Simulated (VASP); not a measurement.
# GaP in VASP: notebook, part 2 of 2

VASP 6.6.1. The steps go on from the part before.

**4. Single point, PBE+D3(BJ) (layers slid over each other, then relaxed in part)**

File INCAR:

```
SYSTEM = GaP
PREC     = Accurate       ! precision mode
ENCUT    = 400            ! plane-wave cutoff, eV
EDIFF    = 1E-6           ! SCF threshold, eV
ISMEAR   = 0              ! smearing method
SIGMA    = 0.05           ! smearing width, eV
LREAL    = .False.        ! projectors in reciprocal space
LASPH    = .True.         ! aspherical terms in the spheres
NELM     = 120            ! most SCF steps
ALGO     = Normal         ! electronic algorithm
ISIF     = 2              ! what is computed and relaxed
LWAVE    = .False.        ! write WAVECAR
LCHARG   = .False.        ! write CHGCAR
LDIPOL   = .True.       
IDIPOL   = 3            
DIPOL    = 0.5 0.5 0.356
GGA      = PE             ! functional
IVDW     = 12             ! dispersion correction
NBANDS   = 26             ! bands
GGA_COMPAT= .False.      
NELMDL   = -8
```

File KPOINTS:

```
Automatic mesh
0
Gamma
  9 9 1
  0 0 0
```

File POSCAR:

```
GaP
1.0
    3.8812078870      0.0000000000      0.0000000000
   -1.9406039435      3.3612246275      0.0000000000
    0.0000000000      0.0000000000     18.2936108816
Ga P
2 2
Direct
    0.3333333333      0.6666666667      0.2702265314
    0.5000000000      1.3333333333      0.4655871313
    0.6666666667      0.3333333333      0.2459875215
    0.8333333333      1.0000000000      0.4439775091
```

Potentials or basis: VASP PAW PBE potentials, release 64 (Ga_d, P).

Started as:

```bash
$ cat potpaw_PBE.64/Ga_d/POTCAR potpaw_PBE.64/P/POTCAR > POTCAR
$ mpirun -np 1 vasp_std > vasp.out
```

OUTCAR:

```text
SYSTEM = GaP
   PREC = Accurate
   ENCUT = 400
   EDIFF = 1E-6
   ISMEAR = 0
   LREAL = .False.
   LASPH = .True.
   NELM = 120
   ISIF = 2
   GGA = PE
   IVDW = 12
   NELMDL = -8
 IVDW          = 12

 ion  position               nearest neighbor table
   1  0.333  0.667  0.270-   3 2.28   3 2.28   3 2.28
   2  0.500  0.333  0.466-   4 2.28   4 2.28   4 2.28
   3  0.667  0.333  0.246-   1 2.28   1 2.28   1 2.28
   4  0.833  0.000  0.444-   2 2.28   2 2.28   2 2.28

  LATTYP: Found a hexagonal cell.
 ALAT       =     3.8812078870
 C/A-ratio  =     4.7133808377

  Lattice vectors:

 A1 = (   3.8812078870,   0.0000000000,   0.0000000000)
 A2 = (  -1.9406039435,   3.3612246275,   0.0000000000)
 A3 = (   0.0000000000,   0.0000000000,  18.2936108816)

Analysis of symmetry for initial positions (statically):
=====================================================================
 Subroutine PRICEL returns:
 Original cell was already a primitive cell.

 Routine SETGRP: Setting up the symmetry group for a
 hexagonal supercell.

 Subroutine GETGRP returns: Found  1 space group operations
[... 176 lines left out ...]
 fundamental gap:      1.1185936539
 Fermi energy:        -1.6362982419

 k-point     1 :       0.0000    0.0000    0.0000
  band No.  band energies     occupation
      1     -16.9785      2.00000
      2     -16.8488      2.00000
      3     -16.8473      2.00000
      4     -16.7873      2.00000
      5     -16.7847      2.00000
      6     -16.2936      2.00000
[... 685 lines left out ...]
     25       5.1689      0.00000
     26       5.3593      0.00000

 [... further k-points ...]

------------------------ aborting loop because EDIFF is reached ----------------------------------------

 vacuum level on the upper side and lower side of the slab       (xc-potential included)        -0.715         0.543

 Edisp (eV)   -0.77153

 E8    (eV) :    -0.3403

  FORCE on cell =-STRESS in cart. coord.  units (eV):
  Direction    XX          YY          ZZ          XY          YZ          ZX
  --------------------------------------------------------------------------------------
  -------------------------------------------------------------------------------------
  Total      -0.40257    -0.32717    -0.11071    -0.20778    -0.20545     0.16251
  in kB      -2.70263    -2.19643    -0.74326    -1.39490    -1.37931     1.09101
  external pressure =       -1.88 kB  Pullay stress =        0.00 kB

 VOLUME and BASIS-vectors are now :
 -----------------------------------------------------------------------------
  energy-cutoff  :      400.00
  volume of cell :      238.65
      direct lattice vectors                 reciprocal lattice vectors
     3.881207887  0.000000000  0.000000000     0.257651749  0.148755307  0.000000000
    -1.940603943  3.361224627  0.000000000     0.000000000  0.297510613  0.000000000
     0.000000000  0.000000000 18.293610882     0.000000000  0.000000000  0.054663894

 POSITION                                       TOTAL-FORCE (eV/Angst)
 -----------------------------------------------------------------------------------
     -0.00000      2.24082      4.94342         0.060129      0.007429      0.002805
      1.29374      1.12041      8.51727         0.004759      0.024817      0.002859
      1.94060      1.12041      4.50000        -0.096816      0.052526     -0.002980
      3.23434      0.00000      8.12195         0.031928     -0.084772     -0.002685
 -----------------------------------------------------------------------------------
    total drift:                               -0.000576      0.000816      0.000798

  FREE ENERGIE OF THE ION-ELECTRON SYSTEM (eV)
  ---------------------------------------------------
  free  energy   TOTEN  =       -17.2734891513 eV

  energy  without entropy=      -17.2734891513  energy(sigma->0) =      -17.27348915

 vacuum level on the upper side and lower side of the slab         2.541         3.984
```

OSZICAR:

```text
N       E                     dE             d eps       ncg     rms          rms(c)
DAV:   1     0.203502034656E+03    0.20350E+03   -0.14557E+04  2324   0.115E+03
DAV:   2     0.559734753144E+01   -0.19790E+03   -0.19123E+03  2534   0.273E+02
DAV:   3    -0.164497634460E+02   -0.22047E+02   -0.21898E+02  2686   0.984E+01
[... 16 lines left out ...]
DAV:  20    -0.165018511458E+02   -0.63778E-04   -0.29386E-06  2088   0.699E-03    0.241E-03
DAV:  21    -0.165019309096E+02   -0.79764E-04   -0.43859E-06  2000   0.530E-03    0.127E-03
DAV:  22    -0.165019469072E+02   -0.15998E-04   -0.63214E-07  1978   0.304E-03    0.104E-03
DAV:  23    -0.165019580681E+02   -0.11161E-04   -0.97138E-07  1816   0.221E-03    0.249E-04
DAV:  24    -0.165019587549E+02   -0.68683E-06   -0.19094E-08  2038   0.100E-03
   1 F= -.17273489E+02 E0= -.17273489E+02  d E =-.145477E-10
```

stdout:

```text
POSCAR found type information on POSCAR GaP
 POSCAR found :  2 types and       4 ions
 scaLAPACK will be used
 LDA part: xc-table for (Slater+PW92), standard interpolation
 POSCAR, INCAR and KPOINTS ok, starting setup
 FFT: planning ... GRIDC
 FFT: planning ... GRID_SOFT
 FFT: planning ... GRID
 WAVECAR not read
 entering main loop
```

Wall time 6 min (1 thread of Intel Xeon 8259CL, shared host); peak memory 0.38 GiB.

What came out:

```yaml
Free_energy: -17.2735 eV
Largest_force: 0.110 eV/Å
Band_gap_on_the_k_mesh: 1.12 eV (least direct gap 1.26 eV)
Dispersion_energy_per_atom: -0.193 eV
```

Forces on the atoms (eV/Å):
```
Ga   0.060  0.007  0.003
Ga   0.005  0.025  0.003
P   -0.097  0.053 -0.003
P    0.032 -0.085 -0.003
```

Levels at points of the mesh, in eV from the valence-band top:
```csv
k point,band 15,band 16,band 17,band 18,band 19,band 20,band 21,band 22
"(0.00, 0.00, 0.00)",-1.07,-1.06,-0.33,-0.32,1.20,1.85,3.29,4.18
```

Caveat: the cell differs from its parent crystal (layers slid over each other, then relaxed in part).

**5. The runs side by side**

```tsv
cell	gap on the mesh (eV)	largest force (eV/Å)
as given, atomic positions A	0.69	0.37
as given, atomic positions B	0.87	0.08
as given, atomic positions C	1.12	0.11
```

Alike in all rows: task single point; level PBE+D3(BJ); potentials or basis VASP PAW PBE potentials, release 64 (Ga_d, P); no spin polarisation; k mesh 9 × 9 × 1; cutoff (eV) 400; smearing gaussian 0.05 eV.

Caveats: semilocal functionals underestimate gaps, and a narrow one can read as zero (at least some runs).

Absolute energies hang on the potentials; compare differences alone.
